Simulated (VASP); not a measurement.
# RbDy4C (F-43m) in VASP: single point with PBE

Aim: the single point of RbDy4C with PBE.

Program: VASP 6.6.1. These are calculated values, not measurements. Logs are shortened: lines on timing, memory, paths and dates and some standing lists are left out, and cuts for length are marked.

**1. The cell of the first run**

It takes space group F-43m (No. 216, cubic). Conventional cell: a = 9.269 Å, b = 9.269 Å, c = 9.269 Å, α = 90.00°, β = 90.00°, γ = 90.00°. Within 5.1 Å of Rb (site symmetry -43m) lie 12 Dy at 3.85 Å and 4 C at 4.01 Å. Dy (site symmetry 3m) has 6 Dy at 3.23 to 3.32 Å and 3 C at 3.84 Å and 3 Rb at 3.85 Å within 4.3 Å. C (site symmetry -43m) has 12 Dy at 3.84 Å and 4 Rb at 4.01 Å within 5.0 Å.

The cell was generated, and may not be a known phase.

**2. Single point, PBE**

The input, INCAR:

```
SYSTEM = RbDy4C
  PREC = Accurate
  ENCUT = 800
  EDIFF = 1E-6
  ISMEAR = 0
  SIGMA = 0.1
  LREAL = .False.
  LASPH = .True.
  NELM = 300
  ALGO = All
  ISIF = 2
  LWAVE = .False.
  LCHARG = .False.
  GGA = PE
  NBANDS = 56
  GGA_COMPAT = .False.
  LMAXMIX = 6
  ISEARCH = 1
  KPAR = 4
```

The input, KPOINTS:

```
Automatic mesh
0
Gamma
  8 8 8
  0 0 0
```

The input, POSCAR:

```
RbDy4C
1.0
    0.0000000000      4.6345548218      4.6345548218
    4.6345548218      0.0000000000      4.6345548218
    4.6345548218      4.6345548218      0.0000000000
Rb Dy C
1 4 1
Direct
    0.0000000000      0.0000000000      0.0000000000
    0.3766391766      0.3766391766      0.8700824702
    0.3766391766      0.8700824702      0.3766391766
    0.8700824702      0.3766391766      0.3766391766
    0.3766391766      0.3766391766      0.3766391766
    0.7500000000      0.7500000000      0.7500000000
```

Potentials or basis: VASP PAW PBE potentials, release 64 (Rb_sv, Dy, C).

The run is started by

```sh
> cat potpaw_PBE.64/Rb_sv/POTCAR potpaw_PBE.64/Dy/POTCAR potpaw_PBE.64/C/POTCAR > POTCAR
> mpirun -np 4 vasp_std > vasp.out
```

OUTCAR:

```text
SYSTEM = RbDy4C
   PREC = Accurate
   ENCUT = 800
   EDIFF = 1E-6
   ISMEAR = 0
   LREAL = .False.
   LASPH = .True.
   NELM = 300
   ISIF = 2
   GGA = PE

 ion  position               nearest neighbor table
   1  0.000  0.000  0.000-   3 3.85   4 3.85   2 3.85   4 3.85   2 3.85   3 3.85   5 3.85   5 3.85
                             5 3.85   2 3.85   3 3.85   4 3.85
   2  0.377  0.377  0.870-   3 3.23   4 3.23   5 3.23   5 3.32   3 3.32   4 3.32   1 3.85   1 3.85
                             1 3.85
   3  0.377  0.870  0.377-   2 3.23   4 3.23   5 3.23   2 3.32   5 3.32   4 3.32   1 3.85   1 3.85
                             1 3.85
   4  0.870  0.377  0.377-   2 3.23   3 3.23   5 3.23   5 3.32   2 3.32   3 3.32   1 3.85   1 3.85
                             1 3.85
   5  0.377  0.377  0.377-   2 3.23   3 3.23   4 3.23   2 3.32   3 3.32   4 3.32   1 3.85   1 3.85
                             1 3.85
   6  0.750  0.750  0.750-

  LATTYP: Found a face centered cubic cell.
 ALAT       =     9.2691096436

  Lattice vectors:

 A1 = (   0.0000000000,   4.6345548218,   4.6345548218)
 A2 = (   4.6345548218,   0.0000000000,   4.6345548218)
 A3 = (   4.6345548218,   4.6345548218,   0.0000000000)

Analysis of symmetry for initial positions (statically):
=====================================================================
 Subroutine PRICEL returns:
 Original cell was already a primitive cell.

 Routine SETGRP: Setting up the symmetry group for a
 face centered cubic supercell.

 Subroutine GETGRP returns: Found 24 space group operations
 (whereof 24 operations were pure point group operations)
 out of a pool of 48 trial point group operations.

The static configuration has the point symmetry T_d .

Analysis of symmetry for dynamics (positions and initial velocities):
=====================================================================
 Subroutine PRICEL returns:
 Original cell was already a primitive cell.

 Routine SETGRP: Setting up the symmetry group for a
 face centered cubic supercell.

 Subroutine GETGRP returns: Found 24 space group operations
 (whereof 24 operations were pure point group operations)
 out of a pool of 48 trial point group operations.

The dynamic configuration has the point symmetry T_d .

 Subroutine INISYM returns: Found 24 space group operations
 (whereof 24 operations are pure point group operations),
 and found     1 'primitive' translations

----------------------------------------------------------------------------------------

                                     Primitive cell

  volume of cell :     199.0921

  direct lattice vectors                    reciprocal lattice vectors
     0.000000000  4.634554822  4.634554822    -0.107885227  0.107885227  0.107885227
     4.634554822  0.000000000  4.634554822     0.107885227 -0.107885227  0.107885227
     4.634554822  4.634554822  0.000000000     0.107885227  0.107885227 -0.107885227

  length of vectors
     6.554250285  6.554250285  6.554250285     0.186862695  0.186862695  0.186862695

  position of ions in fractional coordinates (direct lattice)
     0.000000000  0.000000000  0.000000000
     0.376639177  0.376639177  0.870082470
     0.376639177  0.870082470  0.376639177
     0.870082470  0.376639177  0.376639177
     0.376639177  0.376639177  0.376639177
     0.750000000  0.750000000  0.750000000

  ion indices of the primitive-cell ions
   primitive index   ion index
                 1           1
                 2           2
                 3           3
                 4           4
                 5           5
                 6           6

----------------------------------------------------------------------------------------

 KPOINTS: Automatic mesh

Automatic generation of k-mesh.
 Grid dimensions read from file:
 generate k-points for:    8    8    8

 Generating k-lattice:

  Cartesian coordinates                     Fractional coordinates (reciprocal lattice)
    -0.013485653  0.013485653  0.013485653     0.125000000  0.000000000  0.000000000
     0.013485653 -0.013485653  0.013485653     0.000000000  0.125000000  0.000000000
     0.013485653  0.013485653 -0.013485653     0.000000000  0.000000000  0.125000000

  Length of vectors
     0.023357837  0.023357837  0.023357837

  Shift w.r.t. Gamma in fractional coordinates (k-lattice)
     0.000000000  0.000000000  0.000000000

 Subroutine IBZKPT returns following result:
 ===========================================

 Found     29 irreducible k-points:

 Following reciprocal coordinates:
            Coordinates               Weight
  0.000000  0.000000  0.000000      1.000000
  0.125000  0.000000  0.000000      8.000000
  0.250000  0.000000  0.000000      8.000000
  0.375000  0.000000  0.000000      8.000000
  0.500000  0.000000  0.000000      4.000000
  0.125000  0.125000  0.000000      6.000000
[... 16 lines left out ...]
  0.500000  0.250000  0.125000     48.000000
 -0.375000  0.250000  0.125000     24.000000
 [... further k-points ...]
   k-points           NKPTS =     29   k-points in BZ     NKDIM =     29   number of bands    NBANDS=     56
   number of dos      NEDOS =    301   number of ions     NIONS =      6
   total plane-waves  NPLWV = 216000
   dimension x,y,z NGX =    60 NGY =   60 NGZ =   60
   dimension x,y,z NGXF=   120 NGYF=  120 NGZF=  120
   ions per type =               1   4   1
   NGX,Y,Z   is equivalent  to a cutoff of  15.22, 15.22, 15.22 a.u.
   NGXF,Y,Z  is equivalent  to a cutoff of  30.44, 30.44, 30.44 a.u.
 SYSTEM =  RbDy4C
   PREC   = accura    normal or accurate (medium, high low for compatibility)
   ISTART =      0    job   : 0-new  1-cont  2-samecut
   ICHARG =      2    charge: 1-file 2-atom 10-const
   ISPIN  =      1    spin polarized calculation?
   LNONCOLLINEAR =      F non collinear calculations
   LSORBIT =      F    spin-orbit coupling
   LASPH  =      T    aspherical Exc in radial PAW
   ENCUT  =  800.0 eV  58.80 Ry    7.67 a.u.  15.12 15.12 15.12*2*pi/ulx,y,z
   NELM   =    300;   NELMIN=  2; NELMDL= -5     # of ELM steps
   EDIFF  = 0.1E-05   stopping-criterion for ELM
   LREAL  =      F    real-space projection
   EDIFFG = 0.1E-04   stopping-criterion for IOM
   NSW    =      0    number of steps for IOM
   IBRION =     -1    ionic relax: 0-MD 1-quasi-New 2-CG
   NFREE  =      0    steps in history (QN), initial steepest desc. (CG)
   ISIF   =      2    stress and relaxation
   ISYM   =      2    0-nonsym 1-usesym 2-fastsym
   POTIM  = 0.5000    time-step for ionic-motion
   TEBEG  =    0.0;   TEEND  =   0.0 temperature during run
   PSTRESS=    0.0 pullay stress
   NELECT =      93.0000    total number of electrons
   NUPDOWN=      -1.0000    fix difference up-down
   EMIN   =  10.00;   EMAX   =-10.00  energy-range for DOS
   EFERMI =   0.00;   METHOD = LEGACY
   ISMEAR =     0;   SIGMA  =   0.10  broadening in eV -4-tet -1-fermi 0-gaus
   EFERMI_NEDOS =   21; number of points for ismear=-14 and -15
   IALGO  =     58    algorithm
   IMIX   =      4    mixing-type and parameters
     AMIX     =   0.40;   BMIX     =  1.00
     AMIX_MAG =   1.60;   BMIX_MAG =  1.00
  volume/ion in A,a.u.               =      33.18       223.92
  Fermi-wavevector in a.u.,A,eV,Ry     =   1.270236  2.400398 21.952998  1.613500
  Thomas-Fermi vector in A             =   2.403234
   LORBIT       =      0    0 simple, 1 ext, 2 COOP (PROOUT), +10 PAW based schemes
   GGA     = PE    functional components
   LHFCALC =     F    Hartree Fock is set to
   AEXX    =    0.0000 exact exchange contribution
   IVDW    =     0    specifies the selected vdW correction
   LEPSILON=     F    determine dielectric tensor
   LRPA    =     F    only Hartree local field effects (RPA)
 non-spin polarized calculation
 Gauss-broadening in eV      SIGMA  =   0.10
  energy-cutoff  :      800.00
  volume of cell :      199.09
 maximum number of plane-waves:     10272
   NGX = 31   NGY = 31   NGZ = 31

 number of electron      93.0000003 magnetization

 Free energy of the ion-electron system (eV)
  ---------------------------------------------------
  ext. energy  EPLUGINS =         0.00000000
  ---------------------------------------------------
  free energy    TOTEN  =       -18.44981311 eV

  energy without entropy =      -17.65589772  energy(sigma->0) =      -18.05285542

 E-fermi :   1.7767     XC(G=0):  -9.0405

 val. band max:        1.7778926335   @ k =   0.2500   0.1250   0.0000
 cond. band min:       1.7784502274   @ k =  -0.2500   0.2500   0.0000
 fundamental gap:      0.0005575939
 Fermi energy:         1.7767407999

 k-point     1 :       0.0000    0.0000    0.0000
  band No.  band energies     occupation
      1     -43.4682      2.00000
      2     -43.3516      2.00000
      3     -43.3516      2.00000
      4     -43.3516      2.00000
      5     -25.9838      2.00000
      6     -20.6010      2.00000
[... 48 lines left out ...]
     55       1.8674      0.20781
     56       1.8674      0.20781

 k-point     2 :       0.1250    0.0000    0.0000
  band No.  band energies     occupation
      1     -43.4651      2.00000
      2     -43.3549      2.00000
      3     -43.3516      2.00000
      4     -43.3516      2.00000
      5     -25.9839      2.00000
      6     -20.5721      2.00000
[... 48 lines left out ...]
     55       1.8605      0.24501
     56       1.8661      0.21452

 k-point     3 :       0.2500    0.0000    0.0000
  band No.  band energies     occupation
      1     -43.4565      2.00000
      2     -43.3636      2.00000
      3     -43.3516      2.00000
      4     -43.3516      2.00000
      5     -25.9841      2.00000
      6     -20.4981      2.00000
[... 1172 lines left out ...]
 k-point    23 :       0.5000    0.2500    0.1250
  band No.  band energies     occupation
      1     -43.4384      2.00000
      2     -43.3821      2.00000
      3     -43.3517      2.00000
      4     -43.3517      2.00000
      5     -25.9844      2.00000
      6     -20.3450      2.00000
[... 48 lines left out ...]
     55       1.9951      0.00211
     56       2.2358      0.00000

 k-point    24 :      -0.3750    0.2500    0.1250
  band No.  band energies     occupation
      1     -43.4326      2.00000
      2     -43.3879      2.00000
      3     -43.3517      2.00000
      4     -43.3517      2.00000
      5     -25.9844      2.00000
      6     -20.3064      2.00000
[... 48 lines left out ...]
     55       2.1191      0.00000
     56       2.2981      0.00000

 [... further k-points ...]

------------------------ aborting loop because EDIFF is reached ----------------------------------------

  FORCE on cell =-STRESS in cart. coord.  units (eV):
  Direction    XX          YY          ZZ          XY          YZ          ZX
  --------------------------------------------------------------------------------------
  -------------------------------------------------------------------------------------
  Total       -1.6251790     -1.6251790     -1.6251790      0.0000000      0.0000000      0.0000000
  in kB      -13.0784932    -13.0784932    -13.0784932      0.0000000      0.0000000      0.0000000
  external PRESSURE =     -13.0784932 kB  Pullay stress =       0.0000000 kB

 VOLUME and BASIS-vectors are now :
 -----------------------------------------------------------------------------
  energy-cutoff  :      800.00
  volume of cell :      199.09
      direct lattice vectors                 reciprocal lattice vectors
     0.000000000  4.634554822  4.634554822    -0.107885227  0.107885227  0.107885227
     4.634554822  0.000000000  4.634554822     0.107885227 -0.107885227  0.107885227
     4.634554822  4.634554822  0.000000000     0.107885227  0.107885227 -0.107885227

 POSITION                                       TOTAL-FORCE (eV/Angst)
 -----------------------------------------------------------------------------------
      0.00000      0.00000      0.00000         0.000000      0.000000      0.000000
      5.77800      5.77800      3.49111        -0.105047     -0.105047      0.105047
      5.77800      3.49111      5.77800        -0.105047      0.105047     -0.105047
      3.49111      5.77800      5.77800         0.105047     -0.105047     -0.105047
      3.49111      3.49111      3.49111         0.105047      0.105047      0.105047
      6.95183      6.95183      6.95183         0.000000      0.000000      0.000000
 -----------------------------------------------------------------------------------
    total drift:                               -0.000000     -0.000000     -0.000000

  FREE ENERGIE OF THE ION-ELECTRON SYSTEM (eV)
  ---------------------------------------------------
  free  energy   TOTEN  =       -18.4498131109 eV

  energy  without entropy=      -17.6558943246  energy(sigma->0) =      -18.05285372
```

Run time: 36 min. Hardware: 4 MPI ranks of Intel Xeon Platinum 8375C at 2.90GHz (Ice Lake), shared host; peak memory 1.4 GiB.

Results:

```yaml
Free_energy: -18.4498 eV
Pressure: -1.3 GPa
Largest_force: 0.182 eV/Å
Band_gap_on_the_k_mesh: zero (an odd number of electrons rules out a gap without spin polarisation)
```

Forces on the atoms (eV/Å):
```
Rb   0.000  0.000  0.000
Dy  -0.105 -0.105  0.105
Dy  -0.105  0.105 -0.105
Dy   0.105 -0.105 -0.105
Dy   0.105  0.105  0.105
C    0.000  0.000  0.000
```

Levels at points of the mesh, in eV from the Fermi level:
| k point | band 44 | band 45 | band 46 | band 47 | band 48 | band 49 | band 50 | band 51 | band 52 | band 53 |
| --- | --- | --- | --- | --- | --- | --- | --- | --- | --- | --- |
| (0.00, 0.00, 0.00) | -0.01 | -0.01 | -0.01 | -0.01 | 0.02 | 0.02 | 0.02 | 0.02 | 0.06 | 0.06 |
| (0.50, 0.00, 0.00) | -0.03 | -0.01 | -0.01 | -0.01 | 0.02 | 0.02 | 0.05 | 0.05 | 0.06 | 0.09 |
| (0.50, 0.50, 0.00) | -0.03 | -0.03 | -0.03 | -0.03 | -0.01 | -0.01 | 0.02 | 0.03 | 0.04 | 0.04 |

Caveat: spin-orbit coupling is left out, which moves the levels of the heavy elements; semilocal functionals describe open f shells poorly, which spoils levels, moments and volumes. Spin polarisation is off, so any magnetic state and its effect on volume and gap are missing.
